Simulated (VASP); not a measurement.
Input of a VASP 6.6.1 run:

The input INCAR:

```
ALGO = Normal ; EDIFF = 1E-6
ENCUT = 400 ; GGA = CA
GGA_COMPAT = F ; ISIF = 2
ISMEAR = -1 ; LASPH = T
LCHARG = F ; LREAL = F
LWAVE = F ; NBANDS = 56
NELM = 120 ; PREC = Accurate
SIGMA = 0.1
```

Contents of KPOINTS:

```
k-points
0
Gamma
  2 2 3
```

The input POSCAR:

```
CdAg
1.0
    3.0117290000      1.7388220000      9.5361260000
   -3.0117290000      1.7388220000      9.5361260000
    0.0000000000     -1.7388220000      4.7680630000
Cd Ag
4 4
Direct
    0.2465674706      0.2475300406      0.5126727305
    0.2507711297      0.7506623882      0.4982440023
    0.7478080072      0.2525190885      0.5002787871
    0.7515730037      0.7525923518      0.4908258647
   -0.0023723970     -0.0008367343      0.0081600600
    0.0015171525      0.5049475741     -0.0079962130
    0.4998401223     -0.0056588784      0.0068961739
    0.5043049538      0.4945527484     -0.0005505179
```

Potentials or basis: VASP PAW LDA potentials, release 64 (Cd, Ag).

Command:

```sh
$ cat potpaw_LDA.64/Cd/POTCAR potpaw_LDA.64/Ag/POTCAR > POTCAR
$ mpirun -np 1 vasp_std > vasp.out
```

(1) What does it give for the band gap on the k mesh?

(2) What does it give for the largest force?

(3) Predict the pressure.

Results:

(1) zero (bands 46 and 47 overlap by 1.52 eV).

(2) 0.105 eV/Å.

(3) -6.7 GPa.

Caveat: the k points lie up to 0.61 Å⁻¹ apart, too coarse for converged energies and pressures of a metal.

Run time: the LDA single point behind this (8 atoms in its input) took 1.9 min on one MPI rank of AMD EPYC 7R43 (Zen 3). The host was shared with other jobs.
